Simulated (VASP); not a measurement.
# VAsS3 (P4mm) in VASP: single point with PBE

Aim: the single point of VAsS3 with PBE.

All numbers are computed with VASP 6.6.1; they aren't measurements. Logs are shortened: lines on timing, memory, paths and dates and some standing lists are left out, and cuts for length are marked.

### Step 1. The cell of the first run

It takes space group P4mm (No. 99, tetragonal). The conventional cell has a = 4.544 Å, b = 4.544 Å, c = 5.914 Å, α = 90.00°, β = 90.00°, γ = 90.00°. V (site symmetry 4mm) has 4 S at 2.41 Å within 3.2 Å. Within 2.8 Å of As (site symmetry 4mm) lie 5 S at 2.13 to 2.50 Å. Within 2.8 Å of S (site symmetry 4mm) lie 1 As at 2.13 Å. S (site symmetry 2mm) has 2 V at 2.41 Å and 2 As at 2.50 Å and 4 S at 3.21 Å within 3.3 Å.

### Step 2. Single point, PBE, collinear spin

The input, INCAR:

```
PREC     = Accurate       # precision mode
ENCUT    = 520            # plane-wave cutoff, eV
EDIFF    = 1E-6           # SCF threshold, eV
ISMEAR   = 0              # smearing method
SIGMA    = 0.1            # smearing width, eV
LREAL    = F              # projectors in reciprocal space
LASPH    = T              # aspherical terms in the spheres
NELM     = 150            # most SCF steps
ALGO     = Normal         # electronic algorithm
ISIF     = 2              # what is computed and relaxed
LWAVE    = F              # write WAVECAR
LCHARG   = F              # write CHGCAR
ISPIN    = 2              # spin polarisation
MAGMOM   = 3.08 0 -0.12 -0.12 -0.12 # initial moments
LORBIT   = 11             # projections on sites
LMAXMIX  = 4              # l up to which the mixer works
GGA      = PE             # functional
NBANDS   = 30             # bands
```

The input, KPOINTS:

```
regular mesh
0
Gamma
  4 4 4
```

The input, POSCAR:

```
VAsS3
1.0
    4.5435320603      0.0000000000      0.0000000000
    0.0000000000      4.5435320603      0.0000000000
    0.0000000000      0.0000000000      5.9137911709
V As S
1 1 3
Direct
    0.0000000000      0.0000000000      0.2381113597
    0.5000000000      0.5000000000      0.5543507153
    0.5000000000      0.5000000000      0.9143439863
    0.0000000000      0.5000000000      0.3765969693
    0.5000000000      0.0000000000      0.3765969693
```

Potentials or basis: VASP PAW PBE potentials, release 64 (V_sv, As, S).

Command:

```sh
cat potpaw_PBE.64/V_sv/POTCAR potpaw_PBE.64/As/POTCAR potpaw_PBE.64/S/POTCAR > POTCAR
mpirun -np 1 vasp_std > vasp.out
```

OUTCAR:

```text
PREC = Accurate
   ENCUT = 520
   EDIFF = 1E-6
   ISMEAR = 0
   LREAL = F
   LASPH = T
   NELM = 150
   ISIF = 2
   ISPIN = 2
   LORBIT = 11
   GGA = PE

 ion  position               nearest neighbor table
   1  0.000  0.000  0.238-   4 2.41   5 2.41   4 2.41   5 2.41
   2  0.500  0.500  0.554-   3 2.13   4 2.50   5 2.50   5 2.50   4 2.50
   3  0.500  0.500  0.914-   2 2.13
   4  0.000  0.500  0.377-   1 2.41   1 2.41   2 2.50   2 2.50
   5  0.500  0.000  0.377-   1 2.41   1 2.41   2 2.50   2 2.50

  LATTYP: Found a simple tetragonal cell.
 ALAT       =     4.5435320603
 C/A-ratio  =     1.3015845585

  Lattice vectors:

 A1 = (   4.5435320603,   0.0000000000,   0.0000000000)
 A2 = (   0.0000000000,   4.5435320603,   0.0000000000)
 A3 = (   0.0000000000,   0.0000000000,   5.9137911709)

Analysis of symmetry for initial positions (statically):
=====================================================================
 Subroutine PRICEL returns:
 Original cell was already a primitive cell.

 Routine SETGRP: Setting up the symmetry group for a
 simple tetragonal supercell.

 Subroutine GETGRP returns: Found  8 space group operations
 (whereof  8 operations were pure point group operations)
 out of a pool of 16 trial point group operations.

The static configuration has the point symmetry C_4v.

Analysis of symmetry for dynamics (positions and initial velocities):
=====================================================================
 Subroutine PRICEL returns:
 Original cell was already a primitive cell.

 Routine SETGRP: Setting up the symmetry group for a
 simple tetragonal supercell.

 Subroutine GETGRP returns: Found  8 space group operations
 (whereof  8 operations were pure point group operations)
 out of a pool of 16 trial point group operations.

The dynamic configuration has the point symmetry C_4v.

Analysis of structural, dynamic, and magnetic symmetry:
=====================================================================
 Subroutine PRICEL returns:
 Original cell was already a primitive cell.

 Routine SETGRP: Setting up the symmetry group for a
 simple tetragonal supercell.

 Subroutine GETGRP returns: Found  8 space group operations
 (whereof  8 operations were pure point group operations)
 out of a pool of 16 trial point group operations.

The overall configuration has the point symmetry C_4v.

 Subroutine INISYM returns: Found  8 space group operations
 (whereof  8 operations are pure point group operations),
 and found     1 'primitive' translations

----------------------------------------------------------------------------------------

                                     Primitive cell

  volume of cell :     122.0824

  direct lattice vectors                    reciprocal lattice vectors
     4.543532060  0.000000000  0.000000000     0.220093088  0.000000000  0.000000000
     0.000000000  4.543532060  0.000000000     0.000000000  0.220093088  0.000000000
     0.000000000  0.000000000  5.913791171     0.000000000  0.000000000  0.169096265

  length of vectors
     4.543532060  4.543532060  5.913791171     0.220093088  0.220093088  0.169096265

  position of ions in fractional coordinates (direct lattice)
     0.000000000  0.000000000  0.238111360
     0.500000000  0.500000000  0.554350715
     0.500000000  0.500000000  0.914343986
     0.000000000  0.500000000  0.376596969
     0.500000000  0.000000000  0.376596969

  ion indices of the primitive-cell ions
   primitive index   ion index
                 1           1
                 2           2
                 3           3
                 4           4
                 5           5

----------------------------------------------------------------------------------------

 KPOINTS: regular mesh

Automatic generation of k-mesh.
 Grid dimensions read from file:
 generate k-points for:    4    4    4

 Generating k-lattice:

  Cartesian coordinates                     Fractional coordinates (reciprocal lattice)
     0.055023272  0.000000000  0.000000000     0.250000000  0.000000000  0.000000000
     0.000000000  0.055023272  0.000000000     0.000000000  0.250000000  0.000000000
     0.000000000  0.000000000  0.042274066     0.000000000  0.000000000  0.250000000

  Length of vectors
     0.055023272  0.055023272  0.042274066

  Shift w.r.t. Gamma in fractional coordinates (k-lattice)
     0.000000000  0.000000000  0.000000000

 Subroutine IBZKPT returns following result:
 ===========================================

 Found     18 irreducible k-points:

 Following reciprocal coordinates:
            Coordinates               Weight
  0.000000  0.000000  0.000000      1.000000
  0.250000  0.000000  0.000000      4.000000
  0.500000  0.000000  0.000000      2.000000
  0.250000  0.250000  0.000000      4.000000
  0.500000  0.250000  0.000000      4.000000
  0.500000  0.500000  0.000000      1.000000
[... 10 lines left out ...]
  0.500000  0.250000  0.500000      4.000000
  0.500000  0.500000  0.500000      1.000000
   k-points           NKPTS =     18   k-points in BZ     NKDIM =     18   number of bands    NBANDS=     30
   number of dos      NEDOS =    301   number of ions     NIONS =      5
   total plane-waves  NPLWV =  62208
   dimension x,y,z NGX =    36 NGY =   36 NGZ =   48
   dimension x,y,z NGXF=    72 NGYF=   72 NGZF=   96
   ions per type =               1   1   3
   NGX,Y,Z   is equivalent  to a cutoff of  13.17, 13.17, 13.49 a.u.
   NGXF,Y,Z  is equivalent  to a cutoff of  26.34, 26.34, 26.99 a.u.
 SYSTEM =  unknown system
   PREC   = accura    normal or accurate (medium, high low for compatibility)
   ISTART =      0    job   : 0-new  1-cont  2-samecut
   ICHARG =      2    charge: 1-file 2-atom 10-const
   ISPIN  =      2    spin polarized calculation?
   LNONCOLLINEAR =      F non collinear calculations
   LSORBIT =      F    spin-orbit coupling
   LASPH  =      T    aspherical Exc in radial PAW
   ENCUT  =  520.0 eV  38.22 Ry    6.18 a.u.   8.45  8.45 11.00*2*pi/ulx,y,z
   NELM   =    150;   NELMIN=  2; NELMDL= -5     # of ELM steps
   EDIFF  = 0.1E-05   stopping-criterion for ELM
   LREAL  =      F    real-space projection
   EDIFFG = 0.1E-04   stopping-criterion for IOM
   NSW    =      0    number of steps for IOM
   IBRION =     -1    ionic relax: 0-MD 1-quasi-New 2-CG
   NFREE  =      0    steps in history (QN), initial steepest desc. (CG)
   ISIF   =      2    stress and relaxation
   ISYM   =      2    0-nonsym 1-usesym 2-fastsym
   POTIM  = 0.5000    time-step for ionic-motion
   TEBEG  =    0.0;   TEEND  =   0.0 temperature during run
   PSTRESS=    0.0 pullay stress
   NELECT =      36.0000    total number of electrons
   NUPDOWN=      -1.0000    fix difference up-down
   EMIN   =  10.00;   EMAX   =-10.00  energy-range for DOS
   EFERMI =   0.00;   METHOD = LEGACY
   ISMEAR =     0;   SIGMA  =   0.10  broadening in eV -4-tet -1-fermi 0-gaus
   EFERMI_NEDOS =   21; number of points for ismear=-14 and -15
   IALGO  =     38    algorithm
   IMIX   =      4    mixing-type and parameters
     AMIX     =   0.40;   BMIX     =  1.00
     AMIX_MAG =   1.60;   BMIX_MAG =  1.00
  volume/ion in A,a.u.               =      24.42       164.77
  Fermi-wavevector in a.u.,A,eV,Ry     =   1.089661  2.059160 16.155018  1.187360
  Thomas-Fermi vector in A             =   2.225869
   LORBIT       =     11    0 simple, 1 ext, 2 COOP (PROOUT), +10 PAW based schemes
   GGA     = PE    functional components
   LHFCALC =     F    Hartree Fock is set to
   AEXX    =    0.0000 exact exchange contribution
   IVDW    =     0    specifies the selected vdW correction
   LEPSILON=     F    determine dielectric tensor
   LRPA    =     F    only Hartree local field effects (RPA)
 spin polarized calculation
 Gauss-broadening in eV      SIGMA  =   0.10
  energy-cutoff  :      520.00
  volume of cell :      122.08
 maximum number of plane-waves:      3302
 NGX is ok and might be reduce to    36

 number of electron      35.9999996 magnetization       2.4158306

 Free energy of the ion-electron system (eV)
  ---------------------------------------------------
  ext. energy  EPLUGINS =         0.00000000
  ---------------------------------------------------
  free energy    TOTEN  =       -26.25382960 eV

  energy without entropy =      -26.23153334  energy(sigma->0) =      -26.24268147

 E-fermi :   3.3879     XC(G=0):  -8.7005

 val. band max:        3.3863662662   @ k =   0.2500   0.2500   0.5000
 cond. band min:       3.3898284647   @ k =   0.5000   0.5000   0.0000
 fundamental gap:      0.0034621986
 Fermi energy:         3.3878573365

 spin component 1

 k-point     1 :       0.0000    0.0000    0.0000
  band No.  band energies     occupation
      1     -61.6571      1.00000
      2     -35.6039      1.00000
      3     -35.4972      1.00000
      4     -35.4972      1.00000
      5     -11.8315      1.00000
      6      -9.1392      1.00000
[... 583 lines left out ...]
     29      11.7121      0.00000
     30      11.7239      0.00000
 Fermi energy:         3.3878573365

 spin component 2

 k-point     1 :       0.0000    0.0000    0.0000
  band No.  band energies     occupation
      1     -59.3975      1.00000
      2     -33.3763      1.00000
      3     -33.3763      1.00000
      4     -33.1231      1.00000
      5     -11.8535      1.00000
      6      -9.1642      1.00000
[... 583 lines left out ...]
     29      12.1692      0.00000
     30      12.1785      0.00000

------------------------ aborting loop because EDIFF is reached ----------------------------------------

  FORCE on cell =-STRESS in cart. coord.  units (eV):
  Direction    XX          YY          ZZ          XY          YZ          ZX
  --------------------------------------------------------------------------------------
  -------------------------------------------------------------------------------------
  Total       -0.0816702     -0.0816702      0.0938230      0.0000000     -0.0000000      0.0000000
  in kB       -1.0718178     -1.0718178      1.2313085      0.0000000     -0.0000000      0.0000000
  external PRESSURE =      -0.3041090 kB  Pullay stress =       0.0000000 kB

 VOLUME and BASIS-vectors are now :
 -----------------------------------------------------------------------------
  energy-cutoff  :      520.00
  volume of cell :      122.08
      direct lattice vectors                 reciprocal lattice vectors
     4.543532060  0.000000000  0.000000000     0.220093088  0.000000000  0.000000000
     0.000000000  4.543532060  0.000000000     0.000000000  0.220093088  0.000000000
     0.000000000  0.000000000  5.913791171     0.000000000  0.000000000  0.169096265

 POSITION                                       TOTAL-FORCE (eV/Angst)
 -----------------------------------------------------------------------------------
      0.00000      0.00000      1.40814         0.000000     -0.000000     -0.014278
      2.27177      2.27177      3.27831         0.000000      0.000000     -0.041016
      2.27177      2.27177      5.40724         0.000000     -0.000000      0.025235
      0.00000      2.27177      2.22712         0.000000      0.000000      0.015029
      2.27177      0.00000      2.22712        -0.000000      0.000000      0.015029
 -----------------------------------------------------------------------------------
    total drift:                               -0.000000      0.000000     -0.000009

  FREE ENERGIE OF THE ION-ELECTRON SYSTEM (eV)
  ---------------------------------------------------
  free  energy   TOTEN  =       -26.2538296034 eV

  energy  without entropy=      -26.2315333363  energy(sigma->0) =      -26.24268147

 total charge

# of ion       s       p       d       tot
------------------------------------------
    1        2.190   6.109   3.051  11.350
    2        1.313   1.235   0.112   2.659
    3        1.368   2.308   0.000   3.676
    4        1.352   2.347   0.000   3.700
    5        1.352   2.347   0.000   3.700
--------------------------------------------------
tot          7.576  14.346   3.162  25.084

 magnetization (x)

# of ion       s       p       d       tot
------------------------------------------
    1        0.034   0.014   2.228   2.277
    2       -0.019   0.035  -0.000   0.015
    3        0.003  -0.015   0.000  -0.013
    4       -0.007  -0.090   0.000  -0.096
    5       -0.007  -0.090   0.000  -0.096
--------------------------------------------------
tot          0.005  -0.146   2.228   2.087
```

It took 2.6 min on 1 thread of AMD EPYC 7R13 (Zen 3), shared host; peak memory 0.31 GiB.

Results:

```
Free energy                                           : -26.2538 eV
Pressure                                              : 0.0 GPa
Largest force                                         : 0.041 eV/Å
Net moment                                            : 2.42 μB per cell
Site moments                                          : V +2.28; As +0.01; S -0.01, -0.10 (each value once) μB
Valence electrons inside the program's atomic spheres : V 11.35; As 2.66; S 3.68, 3.70 (each value once)
```

Forces on the atoms (eV/Å):
```
V    0.000  0.000 -0.014
As   0.000  0.000 -0.041
S    0.000  0.000  0.025
S    0.000  0.000  0.015
S    0.000  0.000  0.015
```

Stress tensor (GPa, compression positive):
```
-0.11  0.00  0.00
 0.00 -0.11  0.00
 0.00  0.00  0.12
```
